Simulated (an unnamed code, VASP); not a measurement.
# One calculation of CaAl4O, two programs

Contents of INCAR:

```
SYSTEM = CaAl4O
PREC = Accurate
ENCUT = 520
EDIFF = 1E-7
ISMEAR = 0
SIGMA = 0.1
LREAL = .False.
LASPH = .True.
NELM = 80
ALGO = Normal
ISIF = 2
LWAVE = .False.
LCHARG = .False.
GGA = PE
NBANDS = 40
```

Contents of KPOINTS:

```
Automatic mesh
0
Gamma
  4 4 2
  0 0 0
```

File POSCAR:

```
CaAl4O
1.0
    4.1434268214      0.0000000000      0.0000000000
    0.0446553889      5.7204162149      0.0000000000
    0.4735495375      0.1730991015     10.0171316316
Ca Al O
2 8 2
Direct
    0.9247082115      0.5094830040      0.5070687765
    0.9921986660      0.0123778772      0.0101956820
    0.9515728670      0.9882233355      0.6697698296
    0.9377589422      0.5099701565      0.1765671483
    0.4823425238      0.5458437216      0.0124442229
    0.4767592128      0.9996890285      0.4975514425
    0.4378495891      0.2645877238      0.7274214915
    0.4348096112      0.7516519293      0.2662255676
    0.4432155565      0.7384793479      0.7556020940
    0.4320491113      0.2657687157      0.2738791126
    0.2947715896      0.3987109560      0.8808733116
    0.1919641188      0.0152142040      0.2224013209
```

Input for the unnamed code:

```yaml
crystal:
  lattice:
    - [4.1434268214, 0.0, 0.0]
    - [0.0446553889, 5.7204162149, 0.0]
    - [0.4735495375, 0.1730991015, 10.0171316316]
  atoms:
    - { symbol: Ca, position: [0.9247082115, 0.509483004, 0.5070687765] }
    - { symbol: Ca, position: [0.992198666, 0.0123778772, 0.010195682] }
    - { symbol: Al, position: [0.951572867, 0.9882233355, 0.6697698296] }
    - { symbol: Al, position: [0.9377589422, 0.5099701565, 0.1765671483] }
    - { symbol: Al, position: [0.4823425238, 0.5458437216, 0.0124442229] }
    - { symbol: Al, position: [0.4767592128, 0.9996890285, 0.4975514425] }
    - { symbol: Al, position: [0.4378495891, 0.2645877238, 0.7274214915] }
    - { symbol: Al, position: [0.4348096112, 0.7516519293, 0.2662255676] }
    - { symbol: Al, position: [0.4432155565, 0.7384793479, 0.755602094] }
    - { symbol: Al, position: [0.4320491113, 0.2657687157, 0.2738791126] }
    - { symbol: O, position: [0.2947715896, 0.398710956, 0.8808733116] }
    - { symbol: O, position: [0.1919641188, 0.015214204, 0.2224013209] }
basis:
  ecutwfc: 420
kpoints:
  mp_grid: { grid: [4, 4, 2] }
hamiltonian:
  xc: pbe
scf:
  occupations: { method: gaussian, width: 0.1 }
  lower_state_search: "off"
output:
  forces: true
  stress: true
  eigenvalues: true
```

Change from the starting cell: the structure that the rattled cell fell into.

Alike in both runs: task single point; functional PBE; k mesh 4 × 4 × 2; occupations gaussian, width 0.1 eV; no spin polarisation.

|  | VASP | unnamed code |
| --- | --- | --- |
| version | VASP 6.6.1 | unnamed code |
| potentials or method | VASP PAW PBE potentials, release 64 (Ca_sv, Al, O) | scalar-relativistic, plane waves, PAW |
| plane-wave cutoff (eV) | 520 | 420 |
| valence electrons in the cell | 56 | 56 |

|  | VASP | unnamed code | unnamed code less VASP |
| --- | --- | --- | --- |
| gap on the k mesh at the Fermi level (eV) | none | none | - |
| pressure (GPa) | 0.0 | -0.1 | -0.02 |
| traceless stress, the component that is largest in VASP (GPa) | 0.95 | 0.93 | -0.023 |
| rms of the force components (eV/Å) | 0.315 | 0.318 | +0.0028 |

Atom by atom the forces differ by 0.009 eV/Å (rms over components). A gap of «none» marks a metal or a gap that the smearing closes.

The k mesh is coarse, so the values compare programs but aren't converged.

Run times:

|  | unnamed code | VASP |
| --- | --- | --- |
| wall time | 27 s | not given |
| run on | 1 thread | 1 core |
| processor | Intel Xeon at 2.5 GHz (Skylake/Cascade Lake) | Intel Xeon Platinum 8488C (Sapphire Rapids) |
| launch command | `dft run input.yaml --threads 1 --pin off --max-ram 2560MiB --backend cpu --events-out ev --progress --plain --runs-dir out` | `mpirun -np 1 vasp_std > vasp.out` |

Each time is that of a single run on a host shared with other jobs, which can slow it. A run may also have computed things that aren't shown. The unnamed code was a development build.
